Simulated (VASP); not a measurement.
# Ag (P6_3/mmc) in VASP: single point with PBEsol

Aim: the single point of Ag with PBEsol.

Program: VASP 6.6.1. These are calculated values, not measurements. Logs are shortened: lines on timing, memory, paths and dates and some standing lists are left out, and cuts for length are marked.

## (1) The cell of the first run

It takes space group P6_3/mmc (No. 194, hexagonal). The conventional cell has a = 2.867 Å, b = 2.867 Å, c = 4.692 Å, α = 90.00°, β = 90.00°, γ = 120.00°. Ag (site symmetry -6m2) has 12 Ag at 2.87 Å within 3.8 Å.

This isn't the form of Ag at room conditions, which is fcc.

## (2) Single point, PBEsol

File INCAR:

```
PREC = Accurate
ENCUT = 500
EDIFF = 1E-6
ISMEAR = 0
SIGMA = 0.1
LREAL = False
LASPH = True
NELM = 120
ALGO = Normal
ISIF = 2
LWAVE = False
LCHARG = False
GGA = PS
NBANDS = 18
GGA_COMPAT = False
```

File KPOINTS:

```
Automatic mesh
0
Gamma
  6 6 4
```

File POSCAR:

```
Ag
1.0
    2.8672978917      0.0000000000      0.0000000000
   -1.4336489459      2.4831528144      0.0000000000
    0.0000000000      0.0000000000      4.6918224244
Ag
2
Direct
    0.3333333333      0.6666666667      0.2500000000
    0.6666666667      0.3333333333      0.7500000000
```

Potentials or basis: VASP PAW PBE potentials, release 64 (Ag).

The run is started by

```sh
cat potpaw_PBE.64/Ag/POTCAR > POTCAR
mpirun -np 1 vasp_std > vasp.out
```

OUTCAR:

```text
PREC = Accurate
   ENCUT = 500
   EDIFF = 1E-6
   ISMEAR = 0
   LREAL = False
   LASPH = True
   NELM = 120
   ISIF = 2
   GGA = PS

 ion  position               nearest neighbor table
   1  0.333  0.667  0.250-   2 2.87   2 2.87   2 2.87   2 2.87   2 2.87   2 2.87
   2  0.667  0.333  0.750-   1 2.87   1 2.87   1 2.87   1 2.87   1 2.87   1 2.87

  LATTYP: Found a hexagonal cell.
 ALAT       =     2.8672978917
 C/A-ratio  =     1.6363219315

  Lattice vectors:

 A1 = (   2.8672978917,   0.0000000000,   0.0000000000)
 A2 = (  -1.4336489459,   2.4831528144,   0.0000000000)
 A3 = (   0.0000000000,   0.0000000000,   4.6918224244)

Analysis of symmetry for initial positions (statically):
=====================================================================
 Subroutine PRICEL returns:
 Original cell was already a primitive cell.

 Routine SETGRP: Setting up the symmetry group for a
 hexagonal supercell.

 Subroutine GETGRP returns: Found 24 space group operations
 (whereof 12 operations were pure point group operations)
 out of a pool of 24 trial point group operations.

The static configuration has the point symmetry D_3d.
 The point group associated with its full space group is D_6h.

Analysis of symmetry for dynamics (positions and initial velocities):
=====================================================================
 Subroutine PRICEL returns:
 Original cell was already a primitive cell.

 Routine SETGRP: Setting up the symmetry group for a
 hexagonal supercell.

 Subroutine GETGRP returns: Found 24 space group operations
 (whereof 12 operations were pure point group operations)
 out of a pool of 24 trial point group operations.

The dynamic configuration has the point symmetry D_3d.
 The point group associated with its full space group is D_6h.

 Subroutine INISYM returns: Found 24 space group operations
 (whereof 12 operations are pure point group operations),
 and found     1 'primitive' translations

----------------------------------------------------------------------------------------

                                     Primitive cell

  volume of cell :      33.4055

  direct lattice vectors                    reciprocal lattice vectors
     2.867297892  0.000000000  0.000000000     0.348760414  0.201356919  0.000000000
    -1.433648946  2.483152814  0.000000000     0.000000000  0.402713838  0.000000000
     0.000000000  0.000000000  4.691822424     0.000000000  0.000000000  0.213136796

  length of vectors
     2.867297892  2.867297892  4.691822424     0.402713838  0.402713838  0.213136796

  position of ions in fractional coordinates (direct lattice)
     0.333333333  0.666666667  0.250000000
     0.666666667  0.333333333  0.750000000

  ion indices of the primitive-cell ions
   primitive index   ion index
                 1           1
                 2           2

----------------------------------------------------------------------------------------

 KPOINTS: Automatic mesh

Automatic generation of k-mesh.
 Grid dimensions read from file:
 generate k-points for:    6    6    4

 Generating k-lattice:

  Cartesian coordinates                     Fractional coordinates (reciprocal lattice)
     0.058126736  0.033559486  0.000000000     0.166666667  0.000000000  0.000000000
     0.000000000  0.067118973  0.000000000     0.000000000  0.166666667  0.000000000
     0.000000000  0.000000000  0.053284199     0.000000000  0.000000000  0.250000000

  Length of vectors
     0.067118973  0.067118973  0.053284199

  Shift w.r.t. Gamma in fractional coordinates (k-lattice)
     0.000000000  0.000000000  0.000000000

 Subroutine IBZKPT returns following result:
 ===========================================

 Found     21 irreducible k-points:

 Following reciprocal coordinates:
            Coordinates               Weight
  0.000000  0.000000  0.000000      1.000000
  0.166667 -0.000000  0.000000      6.000000
  0.333333  0.000000  0.000000      6.000000
  0.500000  0.000000  0.000000      3.000000
  0.166667  0.166667  0.000000      6.000000
  0.333333  0.166667  0.000000     12.000000
[... 13 lines left out ...]
  0.333333  0.166667  0.500000     12.000000
  0.333333  0.333333  0.500000      2.000000
   k-points           NKPTS =     21   k-points in BZ     NKDIM =     21   number of bands    NBANDS=     18
   number of dos      NEDOS =    301   number of ions     NIONS =      2
   total plane-waves  NPLWV =  20736
   dimension x,y,z NGX =    24 NGY =   24 NGZ =   36
   dimension x,y,z NGXF=    48 NGYF=   48 NGZF=   72
   ions per type =               2
   NGX,Y,Z   is equivalent  to a cutoff of  13.92, 13.92, 12.76 a.u.
   NGXF,Y,Z  is equivalent  to a cutoff of  27.83, 27.83, 25.51 a.u.
 SYSTEM =  unknown system
   PREC   = accura    normal or accurate (medium, high low for compatibility)
   ISTART =      0    job   : 0-new  1-cont  2-samecut
   ICHARG =      2    charge: 1-file 2-atom 10-const
   ISPIN  =      1    spin polarized calculation?
   LNONCOLLINEAR =      F non collinear calculations
   LSORBIT =      F    spin-orbit coupling
   LASPH  =      T    aspherical Exc in radial PAW
   ENCUT  =  500.0 eV  36.75 Ry    6.06 a.u.   5.23  5.23  8.55*2*pi/ulx,y,z
   NELM   =    120;   NELMIN=  2; NELMDL= -5     # of ELM steps
   EDIFF  = 0.1E-05   stopping-criterion for ELM
   LREAL  =      F    real-space projection
   EDIFFG = 0.1E-04   stopping-criterion for IOM
   NSW    =      0    number of steps for IOM
   IBRION =     -1    ionic relax: 0-MD 1-quasi-New 2-CG
   NFREE  =      0    steps in history (QN), initial steepest desc. (CG)
   ISIF   =      2    stress and relaxation
   ISYM   =      2    0-nonsym 1-usesym 2-fastsym
   POTIM  = 0.5000    time-step for ionic-motion
   TEBEG  =    0.0;   TEEND  =   0.0 temperature during run
   PSTRESS=    0.0 pullay stress
   NELECT =      22.0000    total number of electrons
   NUPDOWN=      -1.0000    fix difference up-down
   EMIN   =  10.00;   EMAX   =-10.00  energy-range for DOS
   EFERMI =   0.00;   METHOD = LEGACY
   ISMEAR =     0;   SIGMA  =   0.10  broadening in eV -4-tet -1-fermi 0-gaus
   EFERMI_NEDOS =   21; number of points for ismear=-14 and -15
   IALGO  =     38    algorithm
   IMIX   =      4    mixing-type and parameters
     AMIX     =   0.40;   BMIX     =  1.00
     AMIX_MAG =   1.60;   BMIX_MAG =  1.00
  volume/ion in A,a.u.               =      16.70       112.72
  Fermi-wavevector in a.u.,A,eV,Ry     =   1.424327  2.691588 27.602249  2.028708
  Thomas-Fermi vector in A             =   2.544830
   LORBIT       =      0    0 simple, 1 ext, 2 COOP (PROOUT), +10 PAW based schemes
   GGA     = PS    functional components
   LHFCALC =     F    Hartree Fock is set to
   AEXX    =    0.0000 exact exchange contribution
   IVDW    =     0    specifies the selected vdW correction
   LEPSILON=     F    determine dielectric tensor
   LRPA    =     F    only Hartree local field effects (RPA)
 non-spin polarized calculation
 Gauss-broadening in eV      SIGMA  =   0.10
  energy-cutoff  :      500.00
  volume of cell :       33.41
 maximum number of plane-waves:       856
 NGX is ok and might be reduce to    24

 number of electron      21.9999997 magnetization

 Free energy of the ion-electron system (eV)
  ---------------------------------------------------
  ext. energy  EPLUGINS =         0.00000000
  ---------------------------------------------------
  free energy    TOTEN  =        -6.55625383 eV

  energy without entropy =       -6.55242094  energy(sigma->0) =       -6.55433738

 E-fermi :   8.4168     XC(G=0): -12.5315

 val. band max:        8.3200011027   @ k =   0.3333   0.1667   0.2500
 cond. band min:       8.5905549212   @ k =   0.5000   0.0000   0.2500
 fundamental gap:      0.2705538185
 Fermi energy:         8.4167824668

 k-point     1 :       0.0000    0.0000    0.0000
  band No.  band energies     occupation
      1       0.5377      2.00000
      2       2.0027      2.00000
      3       3.6717      2.00000
      4       3.7909      2.00000
      5       3.7909      2.00000
      6       4.0405      2.00000
[... 10 lines left out ...]
     17      27.0266      0.00000
     18      27.0266      0.00000

 k-point     2 :       0.1667   -0.0000    0.0000
  band No.  band energies     occupation
      1       1.2774      2.00000
      2       2.3849      2.00000
      3       3.4027      2.00000
      4       3.8645      2.00000
      5       3.9081      2.00000
      6       4.1803      2.00000
[... 10 lines left out ...]
     17      26.2635      0.00000
     18      26.6478      0.00000

 k-point     3 :       0.3333    0.0000    0.0000
  band No.  band energies     occupation
      1       2.2782      2.00000
      2       2.4403      2.00000
      3       2.8540      2.00000
      4       3.8404      2.00000
      5       3.9607      2.00000
      6       3.9922      2.00000
[... 10 lines left out ...]
     17      22.1850      0.00000
     18      25.3242      0.00000

 k-point     4 :       0.5000    0.0000    0.0000
  band No.  band energies     occupation
      1       2.0890      2.00000
      2       2.4332      2.00000
      3       2.4458      2.00000
      4       3.6883      2.00000
      5       4.0124      2.00000
      6       4.2252      2.00000
[... 10 lines left out ...]
     17      19.2541      0.00000
     18      24.4132      0.00000

 k-point     5 :       0.1667    0.1667    0.0000
  band No.  band energies     occupation
      1       2.3982      2.00000
      2       2.7905      2.00000
      3       3.1004      2.00000
      4       3.1707      2.00000
      5       3.7573      2.00000
      6       3.8939      2.00000
[... 10 lines left out ...]
     17      24.8352      0.00000
     18      25.3967      0.00000

 k-point     6 :       0.3333    0.1667    0.0000
  band No.  band energies     occupation
      1       2.5308      2.00000
      2       2.5679      2.00000
      3       2.7796      2.00000
      4       3.6113      2.00000
      5       3.9067      2.00000
      6       4.0192      2.00000
[... 10 lines left out ...]
     17      20.3891      0.00000
     18      22.9785      0.00000

 k-point     7 :       0.3333    0.3333    0.0000
  band No.  band energies     occupation
      1       2.5000      2.00000
      2       3.0638      2.00000
      3       3.0638      2.00000
      4       3.4504      2.00000
      5       3.7004      2.00000
      6       3.7004      2.00000
[... 10 lines left out ...]
     17      19.3763      0.00000
     18      19.3763      0.00000

 k-point     8 :       0.0000    0.0000    0.2500
  band No.  band energies     occupation
      1       1.0164      2.00000
      2       2.0874      2.00000
      3       3.5886      2.00000
      4       3.7050      2.00000
      5       3.7050      2.00000
      6       3.9196      2.00000
[... 10 lines left out ...]
     17      27.0885      0.00000
     18      27.0885      0.00000
[... 166 lines left out ...]
     17      25.6627      0.00000
     18      25.6627      0.00000

 k-point    17 :       0.3333    0.0000    0.5000
  band No.  band energies     occupation
      1       2.3770      2.00000
      2       2.3770      2.00000
      3       3.0133      2.00000
      4       3.0133      2.00000
      5       4.5163      2.00000
      6       4.5163      2.00000
[... 10 lines left out ...]
     17      23.4533      0.00000
     18      23.4533      0.00000

 k-point    18 :       0.5000    0.0000    0.5000
  band No.  band energies     occupation
      1       2.1371      2.00000
      2       2.1371      2.00000
      3       2.8248      2.00000
      4       2.8248      2.00000
      5       4.5551      2.00000
      6       4.5551      2.00000
[... 10 lines left out ...]
     17      22.7200      0.00000
     18      22.7200      0.00000

 k-point    19 :       0.1667    0.1667    0.5000
  band No.  band energies     occupation
      1       2.7077      2.00000
      2       2.7077      2.00000
      3       3.4436      2.00000
      4       3.4436      2.00000
      5       3.5553      2.00000
      6       3.5553      2.00000
[... 10 lines left out ...]
     17      21.4601      0.00000
     18      21.4601      0.00000

 k-point    20 :       0.3333    0.1667    0.5000
  band No.  band energies     occupation
      1       2.4828      2.00000
      2       2.4828      2.00000
      3       3.1168      2.00000
      4       3.1168      2.00000
      5       4.1578      2.00000
      6       4.1578      2.00000
[... 10 lines left out ...]
     17      23.1207      0.00000
     18      23.1207      0.00000

 k-point    21 :       0.3333    0.3333    0.5000
  band No.  band energies     occupation
      1       2.8384      2.00000
      2       2.8384      2.00000
      3       3.2614      2.00000
      4       3.2614      2.00000
      5       3.8492      2.00000
      6       3.8492      2.00000
[... 10 lines left out ...]
     17      25.2829      0.00000
     18      25.2829      0.00000

------------------------ aborting loop because EDIFF is reached ----------------------------------------

  FORCE on cell =-STRESS in cart. coord.  units (eV):
  Direction    XX          YY          ZZ          XY          YZ          ZX
  --------------------------------------------------------------------------------------
  -------------------------------------------------------------------------------------
  Total        0.3572396      0.3572396     -0.3422239     -0.0000000      0.0000000      0.0000000
  in kB       17.1337492     17.1337492    -16.4135732     -0.0000000      0.0000000      0.0000000
  external PRESSURE =       5.9513084 kB  Pullay stress =       0.0000000 kB

 VOLUME and BASIS-vectors are now :
 -----------------------------------------------------------------------------
  energy-cutoff  :      500.00
  volume of cell :       33.41
      direct lattice vectors                 reciprocal lattice vectors
     2.867297892  0.000000000  0.000000000     0.348760414  0.201356919  0.000000000
    -1.433648946  2.483152814  0.000000000     0.000000000  0.402713838  0.000000000
     0.000000000  0.000000000  4.691822424     0.000000000  0.000000000  0.213136796

 POSITION                                       TOTAL-FORCE (eV/Angst)
 -----------------------------------------------------------------------------------
     -0.00000      1.65544      1.17296        -0.000000      0.000000      0.000000
      1.43365      0.82772      3.51887         0.000000     -0.000000      0.000000
 -----------------------------------------------------------------------------------
    total drift:                                0.000000     -0.000000      0.000000

  FREE ENERGIE OF THE ION-ELECTRON SYSTEM (eV)
  ---------------------------------------------------
  free  energy   TOTEN  =        -6.5562538269 eV

  energy  without entropy=       -6.5524209351  energy(sigma->0) =       -6.55433738
```

Run time: 6.8 s. Hardware: 1 thread of Intel Xeon 8481C, shared host; peak memory 0.15 GiB.

Results:

```yaml
Free_energy: -6.5563 eV
Pressure: 0.6 GPa
Band_gap_on_the_k_mesh: zero (bands 11 and 12 overlap by 7.51 eV)
```

Levels at points of the mesh, in eV from the Fermi level:
| k point | band 8 | band 9 | band 10 | band 11 | band 12 | band 13 | band 14 | band 15 |
| --- | --- | --- | --- | --- | --- | --- | --- | --- |
| (0.00, 0.00, 0.00) | -4.01 | -4.01 | -2.96 | -2.96 | -0.43 | 3.77 | 15.79 | 17.70 |
| (0.50, 0.00, 0.00) | -2.80 | -2.76 | -2.66 | 0.19 | 1.70 | 7.04 | 7.29 | 9.65 |
| (0.00, 0.00, 0.50) | -4.52 | -3.28 | -3.28 | -3.28 | -3.28 | 11.34 | 11.34 | 16.16 |
| (0.50, 0.00, 0.50) | -3.02 | -2.71 | -2.71 | 0.79 | 0.79 | 4.81 | 4.81 | 13.86 |

Caveat: the k points lie up to 0.42 Å⁻¹ apart, too coarse for converged energies and pressures of a metal; the PAW data sets were made with another functional, which shifts forces and pressure a little.

The gap in the log of VASP goes by the Fermi energy; the results here count the filled bands.